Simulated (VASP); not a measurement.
Input of a VASP 6.6.1 run:

File INCAR:

```
  PREC = Accurate
  ENCUT = 520
  EDIFF = 1E-7
  ISMEAR = -1
  SIGMA = 0.05
  LREAL = False
  LASPH = True
  NELM = 60
  ALGO = Normal
  ISIF = 2
  LWAVE = False
  LCHARG = False
  GGA = CA
  NBANDS = 15
```

File KPOINTS:

```
regular mesh
0
Gamma
  8 8 4
```

File POSCAR:

```
MgI2
1.0
    4.2211970848      0.0000000000      0.0000000000
   -2.1105985424      3.6556639099      0.0000000000
    0.0000000000      0.0000000000      7.0149362183
I Mg
2 1
Direct
    0.6666666667      0.3333333333      0.7500000000
    0.3333333333      0.6666666667      0.2500000000
    0.0000000000      0.0000000000      0.0000000000
```

Potentials or basis: VASP PAW LDA potentials, release 64 (I, Mg).

The run is started by

```bash
$ cat potpaw_LDA.64/I/POTCAR potpaw_LDA.64/Mg/POTCAR > POTCAR
$ mpirun -np 1 vasp_std > vasp.out
```

**Question.** What does it give for the pressure?

**Answer.** -3.4 GPa.

**Question.** Predict the band gap on the k mesh.

**Answer.** 3.15 eV.

**Question.** Predict the largest force.

**Answer.** 0.602 eV/Å.

Forces in eV/Å, atoms in the order of the input:
```
I    0.000  0.000  0.602
I    0.000  0.000 -0.602
Mg   0.000  0.000  0.000
```

Caveat: the cell stands under tension; spin-orbit coupling is left out, which moves the levels of the heavy elements. A k mesh can miss the band edges.

The LDA single point behind this (3 atoms in its input) needed 43 s on one MPI rank of Intel Xeon Platinum 8259CL (Skylake/Cascade Lake). The host was shared with other jobs.
